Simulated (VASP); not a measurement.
Wanted: the native input for a VASP 6.6.1 run.

- Task: single point
- Functional: PBE
- Potentials or basis: VASP PAW PBE potentials, release 64 (Cd, Se, S)
- Cutoff: 500 eV
- k mesh: 3 × 3 × 2
- Occupations: gaussian, width 0.15 eV
- Spin: no spin polarisation
- Dipole correction: no
- Further INCAR settings: ALGO = Normal; EDIFF = 1e-06; NBANDS = 36

The structure of Cd3SeS2 lies in POSCAR:

```
Cd3SeS2
1.0
    5.3271190169      0.0000000000      0.0000000000
   -2.6635595084      4.6134203976      0.0000000000
    0.0000000000      0.0000000000      5.3024387669
Cd Se S
3 1 2
Direct
    0.3333333333      0.6666666667      0.5037779355
    0.6666666667      0.3333333333      0.4962220645
    0.0000000000      0.0000000000      0.0000000000
    0.0000000000      0.0000000000      0.5000000000
    0.3333333333      0.6666666667      0.0027895693
    0.6666666667      0.3333333333      0.9972104307
```

The cell was generated, and may not be a known phase.

The input as run:

INCAR

```
ALGO = Normal
EDIFF = 1E-6
ENCUT = 500
GGA = PE
GGA_COMPAT = False
ISIF = 2
ISMEAR = 0
LASPH = True
LCHARG = True
LELF = True
LREAL = False
LVHAR = True
LWAVE = False
NBANDS = 36
NELM = 120
PREC = Accurate
SIGMA = 0.15
```

KPOINTS

```
k-points
0
Gamma
  3 3 2
```

Potentials or basis: VASP PAW PBE potentials, release 64 (Cd, Se, S).

Run with:

```console
$ cat potpaw_PBE.64/Cd/POTCAR potpaw_PBE.64/Se/POTCAR potpaw_PBE.64/S/POTCAR > POTCAR
$ mpirun -np 1 vasp_std > vasp.out
```

Results of the run:

| Property | Result |
| --- | --- |
| Pressure | 0.5 GPa |
| Largest force | 0.023 eV/Å |
| Band gap on the k mesh | zero (bands 27 and 28 overlap by 1.26 eV) |

Caveat: the k points lie up to 0.59 Å⁻¹ apart, too coarse for converged energies and pressures of a metal.

Wall time 32 s on 1 thread of AMD EPYC (Zen 3) (shared host), peak memory 0.21 GiB.
